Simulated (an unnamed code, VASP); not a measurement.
**SnO in VASP and in the unnamed code**

Contents of INCAR:

```
SYSTEM = SnO
  PREC = Accurate
  ENCUT = 520
  EDIFF = 1E-6
  ISMEAR = 0
  SIGMA = 0.05
  LREAL = .False.
  LASPH = .True.
  NELM = 120
  ALGO = Normal
  ISIF = 2
  LWAVE = .False.
  LCHARG = .False.
  LDIPOL = .True.
  IDIPOL = 3
  DIPOL = 0.5 0.5 0.388
  GGA = PE
  IVDW = 12
  NBANDS = 50
  GGA_COMPAT = .False.
  NELMDL = -8
```

KPOINTS

```
Automatic mesh
0
Gamma
  7 7 1
  0 0 0
```

POSCAR

```
SnO
1.0
    3.8201710175      0.0000000000      0.0000000000
    0.0000000000      3.8201710175      0.0000000000
    0.0000000000      0.0000000000     22.2260715637
Sn O
4 4
Direct
    0.5000000000      0.0000000000      0.2024649290
    0.0000000000      0.5000000000      0.3087831227
    0.1250000000      0.6250000000      0.4662558452
   -0.3750000000      1.1250000000      0.5725740389
    0.0000000000      0.0000000000      0.2556240258
    0.5000000000      0.5000000000      0.2556240258
   -0.3750000000      0.6250000000      0.5194149420
    0.1250000000      1.1250000000      0.5194149420
```

Input for the unnamed code:

```yaml
crystal:
  lattice:
    - [3.8201710175, 0.0, 0.0]
    - [0.0, 3.8201710175, 0.0]
    - [0.0, 0.0, 22.2260715637]
  atoms:
    - { symbol: Sn, position: [0.5, 0.0, 0.202464929] }
    - { symbol: O, position: [0.0, 0.0, 0.2556240258] }
    - { symbol: O, position: [0.5, 0.5, 0.2556240258] }
    - { symbol: Sn, position: [0.0, 0.5, 0.3087831227] }
    - { symbol: Sn, position: [0.125, 0.625, 0.4662558452] }
    - { symbol: O, position: [-0.375, 0.625, 0.519414942] }
    - { symbol: O, position: [0.125, 1.125, 0.519414942] }
    - { symbol: Sn, position: [-0.375, 1.125, 0.5725740389] }
basis:
  ecutwfc: 420
kpoints:
  mp_grid: { grid: [7, 7, 1] }
hamiltonian:
  xc: pbe
  pseudopotentials: { kind: paw, paw: { folder: soft_1 } }
  dispersion: d3bj
scf:
  occupations: { method: gaussian, width: 0.05 }
output:
  forces: true
  eigenvalues: true
  write_density: true
  write_potential: true
  elf: true
  volumetric_format: npy
efield:
  axis: 3
  dipole_correction: true
  ramp_width: 0.04
```

Alike in both runs: task single point; functional PBE; dispersion D3(BJ); k mesh 7 × 7 × 1; occupations gaussian, width 0.05 eV; no spin polarisation.

|  | VASP | unnamed code |
| --- | --- | --- |
| version | VASP 6.6.1 | unnamed code |
| potentials or method | VASP PAW PBE potentials, release 64 (Sn_d, O) | scalar-relativistic, plane waves, PAW |
| plane-wave cutoff (eV) | 520 | 420 |
| valence electrons in the cell | 80 | 80 |

|  | VASP | unnamed code | unnamed code less VASP |
| --- | --- | --- | --- |
| gap on the k mesh at the Fermi level (eV) | 1.77 | 1.78 | +0.007 |
| least direct gap on the mesh (eV) | 1.99 | 2.00 | +0.009 |
| rms of the force components (eV/Å) | 0.141 | 0.165 | +0.0237 |

The unnamed code's warnings: xc potential rough in thin density.

Time and hardware:

|  | VASP | unnamed code |
| --- | --- | --- |
| wall time | not given | 6.3 s |
| run on | 1 core | 2 threads |
| processor | virtual AMD Turin | AMD EPYC 9R45 (Zen 5) |
| launch command | `mpirun -np 1 vasp_std > vasp.out` | `dft run input.yaml --threads 2 --pin off --max-ram 6144MiB --backend cpu --events-out ev --progress --plain --runs-dir out` |

Each run was timed once on a shared host, so it is rough. A time includes anything else that the run computed. The unnamed code was a development build.
